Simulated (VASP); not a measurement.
# Ni (Im-3m) in VASP: further runs, part 3 of 3

VASP 6.6.1.

## 6. Single point, revPBE (volume scaled by 0.92)

The input, INCAR:

```
PREC = Accurate ; ENCUT = 520
EDIFF = 1E-6 ; ISMEAR = -1
SIGMA = 0.1 ; LREAL = False
LASPH = True ; NELM = 100
ALGO = Normal ; ISIF = 2
LWAVE = False ; LCHARG = False
GGA = RE ; NBANDS = 11
```

The input, KPOINTS:

```
regular mesh
0
Gamma
  18 18 18
```

The input, POSCAR:

```
Ni
1.0
   -1.3689555321      1.3689555321      1.3689555321
    1.3689555321     -1.3689555321      1.3689555321
    1.3689555321      1.3689555321     -1.3689555321
Ni
1
Direct
    0.0000000000      0.0000000000      0.0000000000
```

Potentials or basis: VASP PAW PBE potentials, release 64 (Ni).

On the command line:

```sh
$ cat potpaw_PBE.64/Ni/POTCAR > POTCAR
$ mpirun -np 1 vasp_std > vasp.out
```

OUTCAR:

```text
PREC = Accurate
   ENCUT = 520
   EDIFF = 1E-6
   ISMEAR = -1
   LREAL = False
   LASPH = True
   NELM = 100
   ISIF = 2
   GGA = RE

 ion  position               nearest neighbor table
   1  0.000  0.000  0.000-

  LATTYP: Found a body centered cubic cell.
 ALAT       =     2.7379110642

  Lattice vectors:

 A1 = (  -1.3689555321,   1.3689555321,   1.3689555321)
 A2 = (   1.3689555321,  -1.3689555321,   1.3689555321)
 A3 = (   1.3689555321,   1.3689555321,  -1.3689555321)

Analysis of symmetry for initial positions (statically):
=====================================================================
 Subroutine PRICEL returns:
 Original cell was already a primitive cell.

 Routine SETGRP: Setting up the symmetry group for a
 body centered cubic supercell.

 Subroutine GETGRP returns: Found 48 space group operations
 (whereof 48 operations were pure point group operations)
 out of a pool of 48 trial point group operations.

The static configuration has the point symmetry O_h .

Analysis of symmetry for dynamics (positions and initial velocities):
=====================================================================
 Subroutine PRICEL returns:
 Original cell was already a primitive cell.

 Routine SETGRP: Setting up the symmetry group for a
 body centered cubic supercell.

 Subroutine GETGRP returns: Found 48 space group operations
 (whereof 48 operations were pure point group operations)
 out of a pool of 48 trial point group operations.

The dynamic configuration has the point symmetry O_h .

 Subroutine INISYM returns: Found 48 space group operations
 (whereof 48 operations are pure point group operations),
 and found     1 'primitive' translations

----------------------------------------------------------------------------------------

                                     Primitive cell

  volume of cell :      10.2619

  direct lattice vectors                    reciprocal lattice vectors
    -1.368955532  1.368955532  1.368955532     0.000000000  0.365241959  0.365241959
     1.368955532 -1.368955532  1.368955532     0.365241959  0.000000000  0.365241959
     1.368955532  1.368955532 -1.368955532     0.365241959  0.365241959  0.000000000

  length of vectors
     2.371100535  2.371100535  2.371100535     0.516530132  0.516530132  0.516530132

  position of ions in fractional coordinates (direct lattice)
     0.000000000  0.000000000  0.000000000

  ion indices of the primitive-cell ions
   primitive index   ion index
                 1           1

----------------------------------------------------------------------------------------

 KPOINTS: regular mesh

Automatic generation of k-mesh.
 Grid dimensions read from file:
 generate k-points for:   18   18   18

 Generating k-lattice:

  Cartesian coordinates                     Fractional coordinates (reciprocal lattice)
     0.000000000  0.020291220  0.020291220     0.055555556  0.000000000  0.000000000
     0.020291220  0.000000000  0.020291220     0.000000000  0.055555556  0.000000000
     0.020291220  0.020291220  0.000000000     0.000000000  0.000000000  0.055555556

  Length of vectors
     0.028696118  0.028696118  0.028696118

  Shift w.r.t. Gamma in fractional coordinates (k-lattice)
     0.000000000  0.000000000  0.000000000

 Subroutine IBZKPT returns following result:
 ===========================================

 Found    195 irreducible k-points:

 Following reciprocal coordinates:
            Coordinates               Weight
  0.000000  0.000000  0.000000      1.000000
  0.055556  0.000000  0.000000     12.000000
  0.111111  0.000000  0.000000     12.000000
  0.166667  0.000000  0.000000     12.000000
  0.222222  0.000000  0.000000     12.000000
  0.277778  0.000000  0.000000     12.000000
[... 16 lines left out ...]
  0.333333  0.111111  0.000000     48.000000
  0.388889  0.111111  0.000000     48.000000
 [... further k-points ...]
   k-points           NKPTS =    195   k-points in BZ     NKDIM =    195   number of bands    NBANDS=     11
   number of dos      NEDOS =    301   number of ions     NIONS =      1
   total plane-waves  NPLWV =   5832
   dimension x,y,z NGX =    18 NGY =   18 NGZ =   18
   dimension x,y,z NGXF=    36 NGYF=   36 NGZF=   36
   ions per type =               1
   NGX,Y,Z   is equivalent  to a cutoff of  12.62, 12.62, 12.62 a.u.
   NGXF,Y,Z  is equivalent  to a cutoff of  25.24, 25.24, 25.24 a.u.
 SYSTEM =  unknown system
   PREC   = accura    normal or accurate (medium, high low for compatibility)
   ISTART =      0    job   : 0-new  1-cont  2-samecut
   ICHARG =      2    charge: 1-file 2-atom 10-const
   ISPIN  =      1    spin polarized calculation?
   LNONCOLLINEAR =      F non collinear calculations
   LSORBIT =      F    spin-orbit coupling
   LASPH  =      T    aspherical Exc in radial PAW
   ENCUT  =  520.0 eV  38.22 Ry    6.18 a.u.   4.41  4.41  4.41*2*pi/ulx,y,z
   NELM   =    100;   NELMIN=  2; NELMDL= -5     # of ELM steps
   EDIFF  = 0.1E-05   stopping-criterion for ELM
   LREAL  =      F    real-space projection
   EDIFFG = 0.1E-04   stopping-criterion for IOM
   NSW    =      0    number of steps for IOM
   IBRION =     -1    ionic relax: 0-MD 1-quasi-New 2-CG
   NFREE  =      0    steps in history (QN), initial steepest desc. (CG)
   ISIF   =      2    stress and relaxation
   ISYM   =      2    0-nonsym 1-usesym 2-fastsym
   POTIM  = 0.5000    time-step for ionic-motion
   TEBEG  =    0.0;   TEEND  =   0.0 temperature during run
   PSTRESS=    0.0 pullay stress
   NELECT =      10.0000    total number of electrons
   NUPDOWN=      -1.0000    fix difference up-down
   EMIN   =  10.00;   EMAX   =-10.00  energy-range for DOS
   EFERMI =   0.00;   METHOD = LEGACY
   ISMEAR =    -1;   SIGMA  =   0.10  broadening in eV -4-tet -1-fermi 0-gaus
   EFERMI_NEDOS =   21; number of points for ismear=-14 and -15
   IALGO  =     38    algorithm
   IMIX   =      4    mixing-type and parameters
     AMIX     =   0.40;   BMIX     =  1.00
     AMIX_MAG =   1.60;   BMIX_MAG =  1.00
  volume/ion in A,a.u.               =      10.26        69.25
  Fermi-wavevector in a.u.,A,eV,Ry     =   1.623051  3.067122 35.841752  2.634294
  Thomas-Fermi vector in A             =   2.716564
   LORBIT       =      0    0 simple, 1 ext, 2 COOP (PROOUT), +10 PAW based schemes
   GGA     = RE    functional components
   LHFCALC =     F    Hartree Fock is set to
   AEXX    =    0.0000 exact exchange contribution
   IVDW    =     0    specifies the selected vdW correction
   LEPSILON=     F    determine dielectric tensor
   LRPA    =     F    only Hartree local field effects (RPA)
 non-spin polarized calculation
  energy-cutoff  :      520.00
  volume of cell :       10.26
 maximum number of plane-waves:       285
 NGX is ok and might be reduce to    18
   NGX =  9   NGY =  9   NGZ =  9

 number of electron      10.0000012 magnetization

 Free energy of the ion-electron system (eV)
  ---------------------------------------------------
  ext. energy  EPLUGINS =         0.00000000
  ---------------------------------------------------
  free energy    TOTEN  =        -4.93757699 eV

  energy without entropy =       -4.87524773  energy(sigma->0) =       -4.90641236

 E-fermi :  10.1473     XC(G=0): -13.5118

 val. band max:       10.1371752842   @ k =  -0.4444   0.5000   0.3889
 cond. band min:      10.1479299249   @ k =  -0.3889   0.3889   0.1667
 fundamental gap:      0.0107546407
 Fermi energy:        10.1473144712

 k-point     1 :       0.0000    0.0000    0.0000
  band No.  band energies     occupation
      1       0.9056      2.00000
      2       8.0869      2.00000
      3       8.0869      2.00000
      4       8.0869      2.00000
      5       9.5176      1.99632
      6       9.5176      1.99632
      7      37.1917      0.00000
      8      37.1917      0.00000
      9      37.1917      0.00000
     10      42.5193      0.00000
     11      42.5193      0.00000

 k-point     2 :       0.0556    0.0000    0.0000
  band No.  band energies     occupation
      1       1.0392      2.00000
      2       8.0539      2.00000
      3       8.0840      2.00000
      4       8.1509      2.00000
      5       9.4839      1.99737
      6       9.5202      1.99623
      7      36.1700      0.00000
      8      36.9673      0.00000
      9      37.0472      0.00000
     10      41.6441      0.00000
     11      42.2463      0.00000
[... 295 lines left out ...]
 k-point    24 :       0.3889    0.1111    0.0000
  band No.  band energies     occupation
      1       5.6533      2.00000
      2       7.1174      2.00000
      3       8.6610      2.00000
      4       9.4408      1.99829
      5       9.9155      1.82074
      6      11.7535      0.00000
      7      18.2513      0.00000
      8      27.1541      0.00000
      9      30.6840      0.00000
     10      36.6391      0.00000
     11      41.7141      0.00000

 [... further k-points ...]
[... 5 lines left out ...]
  --------------------------------------------------------------------------------------
  -------------------------------------------------------------------------------------
  Total        1.1801874      1.1801874      1.1801874      0.0000000      0.0000000      0.0000000
  in kB      184.2610461    184.2610461    184.2610461      0.0000000      0.0000000      0.0000000
  external PRESSURE =     184.2610461 kB  Pullay stress =       0.0000000 kB

 VOLUME and BASIS-vectors are now :
 -----------------------------------------------------------------------------
  energy-cutoff  :      520.00
  volume of cell :       10.26
      direct lattice vectors                 reciprocal lattice vectors
    -1.368955532  1.368955532  1.368955532     0.000000000  0.365241959  0.365241959
     1.368955532 -1.368955532  1.368955532     0.365241959  0.000000000  0.365241959
     1.368955532  1.368955532 -1.368955532     0.365241959  0.365241959  0.000000000

 POSITION                                       TOTAL-FORCE (eV/Angst)
 -----------------------------------------------------------------------------------
      0.00000      0.00000      0.00000         0.000000      0.000000      0.000000
 -----------------------------------------------------------------------------------
    total drift:                                0.000000      0.000000      0.000000

  FREE ENERGIE OF THE ION-ELECTRON SYSTEM (eV)
  ---------------------------------------------------
  free  energy   TOTEN  =        -4.9375769926 eV

  energy  without entropy=       -4.8752477329  energy(sigma->0) =       -4.90641236
```

stdout:

```text
POSCAR found type information on POSCAR Ni
 POSCAR found :  1 types and       1 ions
 scaLAPACK will be used
 -----------------------------------------------------------------------------
|                                                                             |
|                                                                             |
|     You enforced a specific xc type in the INCAR file but a different       |
|     I HOPE YOU KNOW WHAT YOU ARE DOING!                                     |
|                                                                             |
 -----------------------------------------------------------------------------

 LDA part: xc-table for (Slater+PW92), standard interpolation
 POSCAR, INCAR and KPOINTS ok, starting setup
 FFT: planning ... GRIDC
 FFT: planning ... GRID_SOFT
 FFT: planning ... GRID
 WAVECAR not read
 entering main loop
```

Wall time 23 s (1 thread of Intel Xeon 8259CL, shared host); peak memory 0.13 GiB.

What came out:

| Item | Value |
| --- | --- |
| Free energy | -4.9376 eV |
| Pressure | 18.4 GPa |
| Band gap on the k mesh | zero (band 5 reaches 10.56 eV, above the bottom of band 6 at 9.45 eV) |

Levels at points of the mesh, in eV from the Fermi level:
```
           k point  band 2  band 3  band 4  band 5  band 6  band 7  band 8  band 9
(0.00, 0.00, 0.00)   -2.06   -2.06   -2.06   -0.63   -0.63   27.04   27.04   27.04
(0.50, 0.00, 0.00)   -3.09   -0.67   -0.45    0.24    0.42    7.18   19.66   21.08
(0.50, 0.50, 0.50)   -4.32    0.18    0.18    0.18   10.24   10.24   10.24   16.33
```

Caveat: the PAW data sets were made with another functional, which shifts forces and pressure a little; the run has no spin polarisation. Spin polarisation is off, so any magnetic state and its effect on volume and gap are missing.

## 7. The runs side by side

```csv
task,spin,cell,k mesh,cutoff (eV),smearing,gap on the mesh (eV),pressure (GPa),moment (μB)
single point,"collinear, antiferromagnetic start","a = 2.812 Å, 2 atoms",11 × 11 × 11,520,fermi-dirac 0.05 eV,none,0.2,0.00
relaxation of cell and atoms,"collinear, antiferromagnetic start","relaxed from a = 2.797 Å, 2 atoms",11 × 11 × 11,600,fermi-dirac 0.05 eV,none,0.0,0.00
single point,off,"a = 2.438 Å, angles 109.5°, 1 atom",16 × 16 × 16,520,fermi-dirac 0.1 eV,none,0.1,-
single point,off,"a = 2.336 Å, angles 109.5°, 1 atom",18 × 18 × 18,520,fermi-dirac 0.1 eV,none,31.4,-
single point,off,"a = 2.371 Å, angles 109.5°, 1 atom",18 × 18 × 18,520,fermi-dirac 0.1 eV,none,18.4,-
```

Alike in all rows: level revPBE; potentials or basis VASP PAW PBE potentials, release 64 (Ni).

Caveats: the PAW data sets were made with another functional, which shifts forces and pressure a little.

Absolute energies hang on the potentials; compare differences alone.
